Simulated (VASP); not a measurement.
Write the native input for VASP 6.6.1 that does the following.

```yaml
Task: single point
Functional: r2SCAN
Dispersion: D4
Potentials_or_basis: VASP PAW PBE potentials, release 64 (Pt, Se)
Cutoff: 550 eV
k_mesh: 6 × 6 × 6
Occupations: fermi-dirac, width 0.02 eV
Spin: no spin polarisation
Dipole_correction: no
Further_INCAR_settings: ALGO = Normal; EDIFF = 1e-06; NBANDS = 18
```

Crystal: PtSe2.

```xyz
3
Lattice="0.0000 3.1309 3.1309 3.1309 0.0000 3.1309 3.1309 3.1309 0.0000" Properties=species:S:1:pos:R:3 pbc="T T T"
Pt    0.0000    0.0000    0.0000
Se    1.5654    1.5654    1.5654
Se    4.6963    4.6963    4.6963
```

One way to write it, as run:

POSCAR

```
PtSe2
1.0
    0.0000000000      3.1308957809      3.1308957809
    3.1308957809      0.0000000000      3.1308957809
    3.1308957809      3.1308957809      0.0000000000
Pt Se
1 2
Direct
    0.0000000000      0.0000000000      0.0000000000
    0.2500000000      0.2500000000      0.2500000000
    0.7500000000      0.7500000000      0.7500000000
```

INCAR.step1

```
SYSTEM = PtSe2
ALGO = Normal
EDIFF = 1E-5
ENCUT = 550
GGA = PE
GGA_COMPAT = .FALSE.
ISMEAR = -1
LASPH = .TRUE.
LCHARG = .FALSE.
LREAL = .FALSE.
LWAVE = .TRUE.
NBANDS = 18
NELM = 120
PREC = Accurate
SIGMA = 0.02
```

INCAR.step2

```
SYSTEM = PtSe2
ALGO = Normal
EDIFF = 1E-6
ENCUT = 550
GGA_COMPAT = .FALSE.
ISIF = 2
ISMEAR = -1
ISTART = 1
IVDW = 13
LASPH = .TRUE.
LCHARG = .FALSE.
LMIXTAU = .TRUE.
LREAL = .FALSE.
LWAVE = .FALSE.
METAGGA = R2SCAN
NBANDS = 18
NELM = 120
PREC = Accurate
SIGMA = 0.02
VDW_A1 = 0.51559235
VDW_A2 = 5.77342911
VDW_S6 = 1.0
VDW_S8 = 0.6018749
```

KPOINTS

```
k-points
0
G
  6 6 6
  0 0 0
```

Potentials or basis: VASP PAW PBE potentials, release 64 (Pt, Se).

Command:

```sh
$ cat potpaw_PBE.64/Pt/POTCAR potpaw_PBE.64/Se/POTCAR > POTCAR
$ cp INCAR.step1 INCAR
$ mpirun -np 1 vasp_std > vasp.out
$ cp INCAR.step2 INCAR
$ mpirun -np 1 vasp_std > vasp.out
```

It gave:

| Item | Value |
| --- | --- |
| Pressure | -1.3 GPa |
| Band gap on the k mesh | zero (bands 11 and 12 overlap by 0.41 eV) |
| Dispersion energy per atom | -0.175 eV |

Caveat: the structure was generated, so it needn't be the stable form of PtSe2; the PAW data sets were made with another functional, which shifts forces and pressure a little; spin-orbit coupling is left out, which moves the levels of the heavy elements.

It took 79 s on 1 thread of Intel(R) Xeon(R) Processor (Emerald Rapids), with other jobs on the host, peak memory 0.21 GiB.
